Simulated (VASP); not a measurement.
A run of VASP 6.6.1:

The input INCAR:

```
PREC = Accurate
ENCUT = 400
EDIFF = 1E-6
ISMEAR = -1
SIGMA = 0.05
LREAL = F
LASPH = T
NELM = 120
ALGO = Normal
ISIF = 2
LWAVE = F
LCHARG = T
GGA = PE
LELF = T
LVHAR = T
NBANDS = 52
GGA_COMPAT = F
```

KPOINTS

```
regular mesh
0
Gamma
  2 2 4
```

POSCAR

```
Y3Tl4
1.0
    7.7250840000      3.8570180000      0.0260150000
    0.0146850000      7.6846670000     -0.0097330000
    0.0154410000     -0.0048670000      3.8643040000
Y Tl
3 4
Direct
    0.2639342805      0.6213035669      0.4771498043
    0.7234325826      0.3625869475      0.5043029638
    0.7050898782      0.8894406886      0.5481527885
    0.9729778976      0.9788701873      0.0097987435
    0.0216128841      0.5141646506      0.0356289529
    0.4983378382      0.2362559957      0.0165740637
    0.4988115025      0.7438558915      0.9350248759
```

Potentials or basis: VASP PAW PBE potentials, release 64 (Y_sv, Tl_d).

The run is started by

```bash
$ cat potpaw_PBE.64/Y_sv/POTCAR potpaw_PBE.64/Tl_d/POTCAR > POTCAR
$ mpirun -np 1 vasp_std > vasp.out
```

Hardware: 1 thread of Intel(R) Xeon(R) Platinum 8259CL CPU @ 2.50GHz (Skylake/Cascade Lake) (shared host).

How long does it take, and how much memory?

Wall time 2.3 min on 1 thread of Intel(R) Xeon(R) Platinum 8259CL CPU @ 2.50GHz (Skylake/Cascade Lake) (shared host), peak memory 0.31 GiB. Counts: scf iterations 17, k points 12.
